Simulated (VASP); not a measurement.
# CdSe (P6_3mc) in VASP: vibrations by perturbation theory with LDA

Aim: the vibrations by perturbation theory of CdSe with LDA.

All numbers are computed with VASP 6.6.1; they aren't measurements. Logs are shortened: lines on timing, memory, paths and dates and some standing lists are left out, and cuts for length are marked.

### Step 1. The cell of the first run

Symmetry: P6_3mc, No. 186, hexagonal system. The conventional cell has a = 4.248 Å, b = 4.248 Å, c = 6.941 Å, α = 90.00°, β = 90.00°, γ = 120.00°. Cd (site symmetry 3m) has 4 Se at 2.60 to 2.61 Å within 3.4 Å. Se (site symmetry 3m) has 4 Cd at 2.60 to 2.61 Å within 3.4 Å.

### Step 2. Vibrations by perturbation theory, LDA

The input, INCAR:

```
  PREC = Accurate
  ENCUT = 520
  EDIFF = 1E-8
  ISMEAR = 0
  SIGMA = 0.01
  LREAL = F
  LASPH = T
  NELM = 80
  ALGO = Normal
  ISIF = 2
  LWAVE = F
  LCHARG = T
  GGA = CA
  NBANDS = 26
  IBRION = 8
  NSW = 1
  LEPSILON = T
```

The input, KPOINTS:

```
Automatic mesh
0
Gamma
  10 10 4
```

The input, POSCAR:

```
CdSe
1.0
    4.2475089268      0.0000000000      0.0000000000
   -2.1237544634      3.6784506334      0.0000000000
    0.0000000000      0.0000000000      6.9413784134
Cd Se
2 2
Direct
    0.6666666667      0.3333333333      0.5002589073
    0.3333333333      0.6666666667      1.0002589073
    0.6666666667      0.3333333333      0.8756010927
    0.3333333333      0.6666666667      0.3756010927
```

Potentials or basis: VASP PAW LDA potentials, release 64 (Cd, Se).

Started as:

```
$ cat potpaw_LDA.64/Cd/POTCAR potpaw_LDA.64/Se/POTCAR > POTCAR
$ mpirun -np 1 vasp_std > vasp.out
```

OUTCAR:

```text
PREC = Accurate
   ENCUT = 520
   EDIFF = 1E-8
   ISMEAR = 0
   LREAL = F
   LASPH = T
   NELM = 80
   ISIF = 2
   GGA = CA
   IBRION = 8
   NSW = 1
   LEPSILON = T

 ion  position               nearest neighbor table
   1  0.667  0.333  0.500-   4 2.60   4 2.60   4 2.60   3 2.61
   2  0.333  0.667  0.000-   3 2.60   3 2.60   3 2.60   4 2.61
   3  0.667  0.333  0.876-   2 2.60   2 2.60   2 2.60   1 2.61
   4  0.333  0.667  0.376-   1 2.60   1 2.60   1 2.60   2 2.61

  LATTYP: Found a hexagonal cell.
 ALAT       =     4.2475089268
 C/A-ratio  =     1.6342233843

  Lattice vectors:

 A1 = (   4.2475089268,   0.0000000000,   0.0000000000)
 A2 = (  -2.1237544634,   3.6784506334,   0.0000000000)
 A3 = (   0.0000000000,   0.0000000000,   6.9413784134)

Analysis of symmetry for initial positions (statically):
=====================================================================
 Subroutine PRICEL returns:
 Original cell was already a primitive cell.

 Routine SETGRP: Setting up the symmetry group for a
 hexagonal supercell.

 Subroutine GETGRP returns: Found 12 space group operations
 (whereof  6 operations were pure point group operations)
 out of a pool of 24 trial point group operations.

The static configuration has the point symmetry C_3v.
 The point group associated with its full space group is C_6v.

Analysis of symmetry for dynamics (positions and initial velocities):
=====================================================================
 Subroutine PRICEL returns:
 Original cell was already a primitive cell.

 Routine SETGRP: Setting up the symmetry group for a
 hexagonal supercell.

 Subroutine GETGRP returns: Found 12 space group operations
 (whereof  6 operations were pure point group operations)
 out of a pool of 24 trial point group operations.

The dynamic configuration has the point symmetry C_3v.
 The point group associated with its full space group is C_6v.

 Subroutine INISYM returns: Found 12 space group operations
 (whereof  6 operations are pure point group operations),
 and found     1 'primitive' translations

----------------------------------------------------------------------------------------

                                     Primitive cell

  volume of cell :     108.4538

  direct lattice vectors                    reciprocal lattice vectors
     4.247508927  0.000000000  0.000000000     0.235432113  0.135926794  0.000000000
    -2.123754463  3.678450633  0.000000000     0.000000000  0.271853587  0.000000000
     0.000000000  0.000000000  6.941378413     0.000000000  0.000000000  0.144063605

  length of vectors
     4.247508927  4.247508927  6.941378413     0.271853587  0.271853587  0.144063605

  position of ions in fractional coordinates (direct lattice)
     0.666666667  0.333333333  0.500258907
     0.333333333  0.666666667  0.000258907
     0.666666667  0.333333333  0.875601093
     0.333333333  0.666666667  0.375601093

  ion indices of the primitive-cell ions
   primitive index   ion index
                 1           1
                 2           2
                 3           3
[... 885 lines left out ...]
     0.36246  0.00000  0.00000
    -0.00000  0.36246  0.00000
     0.00000 -0.00000 -0.76301

[... ionic steps 4 to 9 ...]

--------------------------------------- Ionic step       10  -------------------------------------------

------------------------ aborting loop because EDIFF is reached ----------------------------------------

[... ionic steps 11 to 11 ...]

--------------------------------------- Ionic step       12  -------------------------------------------

 Free energy of the ion-electron system (eV)
  ---------------------------------------------------
  ---------------------------------------------------
  free energy    TOTEN  =        -0.09810309 eV

  energy without entropy =       -0.09810309

------------------------ aborting loop because EDIFF is reached ----------------------------------------

 INTERNAL STRAIN TENSOR  FOR ION    3  DIRECTION 3   (eV/Angst):
 -----------------------------------------------------------------------------
     4.31860 -0.00000  0.00000
    -0.00000  4.31860  0.00000
     0.00000  0.00000 -8.23280

 MACROSCOPIC STATIC DIELECTRIC TENSOR (including local field effects in DFT)
 ------------------------------------------------------
          12.256425     0.000000     0.000000
           0.000000    12.256425    -0.000000
           0.000000     0.000000    11.550161
 ------------------------------------------------------

 PIEZOELECTRIC TENSOR (including local field effects)  for field in x, y, z        (e  Angst)
          XX          YY          ZZ          XY          YZ          ZX
  --------------------------------------------------------------------------------
  x    -0.00000     0.00000     0.00000     0.00000     0.00000     2.63326
  y    -0.00000     0.00000    -0.00000     0.00000     2.63326     0.00000
  z     2.45353     2.45353    -5.16495     0.00000     0.00000     0.00000

 PIEZOELECTRIC TENSOR (including local field effects)  for field in x, y, z        (C/m^2)
          XX          YY          ZZ          XY          YZ          ZX
  --------------------------------------------------------------------------------
  x    -0.00000     0.00000     0.00000     0.00000     0.00000     0.38901
  y    -0.00000     0.00000    -0.00000     0.00000     0.38901     0.00000
  z     0.36246     0.36246    -0.76301     0.00000     0.00000     0.00000

 BORN EFFECTIVE CHARGES (including local field effects) (in |e|, cummulative output)
 ---------------------------------------------------------------------------------
 ion    1
    1     2.16862    -0.00000     0.00000
    2     0.00000     2.16862     0.00000
    3     0.00000    -0.00000     2.31449
 ion    2
    1     2.16862     0.00000     0.00000
    2     0.00000     2.16862     0.00000
    3     0.00000     0.00000     2.31449
 ion    3
    1    -2.16862     0.00000     0.00000
    2     0.00000    -2.16862     0.00000
    3     0.00000    -0.00000    -2.31449
 ion    4
    1    -2.16862     0.00000     0.00000
    2     0.00000    -2.16862     0.00000
    3     0.00000     0.00000    -2.31449

 INTERNAL STRAIN TENSOR FOR ION    4 for displacements in x,y,z  (eV/Angst):
          X           Y           Z          XY          YZ          ZX
  --------------------------------------------------------------------------------
  x     0.00000    -0.00000    -0.00000    -7.13315     0.00000     4.51856
  y    -7.13315     7.13315     0.00000     0.00000     4.05330     0.00000
  z     4.31860     4.31860    -8.23280    -0.00000     0.00000     0.00000

 SECOND DERIVATIVES (NOT SYMMETRIZED)
 ------------------------------------
               1X          1Y          1Z          2X          2Y          2Z          3X          3Y          3Z          4X          4Y          4Z
  1X    -5.466330    0.000000    0.000000   -0.139582    0.000000    0.000000    0.074623    0.000000    0.000000    5.531289    0.000000   -0.000000
  1Y    -0.000000   -5.466330    0.000000    0.000000   -0.139582    0.000000    0.000000    0.074623    0.000000    0.000000    5.531289    0.000000
  1Z     0.000000    0.000000   -6.628855    0.000000   -0.000000    1.319024    0.000000   -0.000000    4.052072    0.000000   -0.000000    1.257759
  2X    -0.139582    0.000000    0.000000   -5.466330   -0.000000    0.000000    5.531289    0.000000    0.000000    0.074623    0.000000    0.000000
  2Y     0.000000   -0.139582    0.000000    0.000000   -5.466330    0.000000    0.000000    5.531289   -0.000000    0.000000    0.074623    0.000000
  2Z     0.000000    0.000000    1.319024    0.000000    0.000000   -6.628855   -0.000000    0.000000    1.257759    0.000000   -0.000000    4.052072
  3X     0.067283    0.000000    0.000000    5.522571    0.000000    0.000000   -6.010020   -0.000000   -0.000000    0.420166    0.000000    0.000000
  3Y    -0.000000    0.067283    0.000000    0.000000    5.522571    0.000000    0.000000   -6.010020    0.000000    0.000000    0.420166    0.000000
  3Z     0.000000    0.000000    4.051766   -0.000000    0.000000    1.266823   -0.000000    0.000000   -7.650989   -0.000000    0.000000    2.332400
  4X     5.522571    0.000000    0.000000    0.067283    0.000000    0.000000    0.420166    0.000000    0.000000   -6.010020   -0.000000    0.000000
  4Y     0.000000    5.522571   -0.000000    0.000000    0.067283    0.000000    0.000000    0.420166   -0.000000    0.000000   -6.010020    0.000000
  4Z     0.000000    0.000000    1.266823    0.000000   -0.000000    4.051766    0.000000   -0.000000    2.332400    0.000000   -0.000000   -7.650989

 Eigenvectors and eigenvalues of the dynamical matrix
 ----------------------------------------------------

   1 f  =    5.833345 THz    36.651990 2PiTHz  194.579457 cm-1    24.124767 meV
             X         Y         Z           dx          dy          dz
      2.123754  1.226150  3.472486     0.000000    0.000000    0.280474
     -0.000000  2.452300  0.001797    -0.000000   -0.000000   -0.280474
      2.123754  1.226150  6.077879     0.000000    0.000000   -0.649103
     -0.000000  2.452300  2.607189    -0.000000   -0.000000    0.649103
[... 71 lines left out ...]
  12 f/i=    0.003835 THz     0.024099 2PiTHz    0.127938 cm-1     0.015862 meV
             X         Y         Z           dx          dy          dz
      2.123754  1.226150  3.472486    -0.501676    0.204139   -0.000000
     -0.000000  2.452300  0.001797    -0.501676    0.204139   -0.000000
      2.123754  1.226150  6.077879    -0.421061    0.171336   -0.000000
     -0.000000  2.452300  2.607189    -0.421061    0.171336   -0.000000

--------------------------------------------------------------------------------------------------------

 MACROSCOPIC STATIC DIELECTRIC TENSOR IONIC CONTRIBUTION
 ------------------------------------------------------
           2.803467    -0.000000    -0.000000
          -0.000000     2.803467     0.000000
          -0.000000     0.000000     3.363730
 ------------------------------------------------------

 ELASTIC MODULI CONTR FROM IONIC RELAXATION (kBar)
 Direction    XX          YY          ZZ          XY          YZ          ZX
 --------------------------------------------------------------------------------
 XX        -337.6341    130.2443    197.6174      0.0000      0.0000      0.0000
 YY         130.2443   -337.6341    197.6174     -0.0000     -0.0000     -0.0000
 ZZ         197.6174    197.6174   -376.6109      0.0000      0.0000     -0.0000
 XY           0.0000     -0.0000      0.0000   -233.9392     -0.0000      0.0000
 YZ          -0.0000     -0.0000      0.0000     -0.0000    -94.7695      0.0000
 ZX           0.0000     -0.0000     -0.0000      0.0000      0.0000   -102.7678
 --------------------------------------------------------------------------------

 PIEZOELECTRIC TENSOR IONIC CONTR  for field in x, y, z        (C/m^2)
          XX          YY          ZZ          XY          YZ          ZX
  --------------------------------------------------------------------------------
  x     0.00000    -0.00000    -0.00000     0.00000     0.00000    -0.50507
  y     0.00000    -0.00000     0.00000    -0.00000    -0.48501     0.00000
  z    -0.55573    -0.55573     1.05908    -0.00000    -0.00000     0.00000
```

Run time: 20 min. Hardware: 1 thread of Intel Xeon 6975P-C (Granite Rapids), shared host; peak memory 1.2 GiB.

What came out:

```yaml
Electronic_dielectric_tensor_diagonal: 12.26, 12.26, 11.55
Born_charges_mean_of_the_diagonal: Cd +2.22; Se -2.22 e
Highest_phonon_frequency_at_Γ_LO-TO_splitting_left_out: 195 cm⁻¹
```

Phonon frequencies in cm⁻¹ (negative: imaginary):
| q point | frequencies |
| --- | --- |
| (0.000, 0.000, 0.000) | 0 0 0 33 33 125 177 181 181 184 184 195 |

Electronic dielectric tensor:
```
12.26  0.00  0.00
 0.00 12.26  0.00
 0.00  0.00 11.55
```

Born effective charge tensors (e):
atom 1, Cd
```
2.17 0.00 0.00
0.00 2.17 0.00
0.00 0.00 2.31
```
atom 2, Cd
```
2.17 0.00 0.00
0.00 2.17 0.00
0.00 0.00 2.31
```
atom 3, Se
```
-2.17  0.00  0.00
 0.00 -2.17  0.00
 0.00  0.00 -2.31
```
atom 4, Se
```
-2.17  0.00  0.00
 0.00 -2.17  0.00
 0.00  0.00 -2.31
```
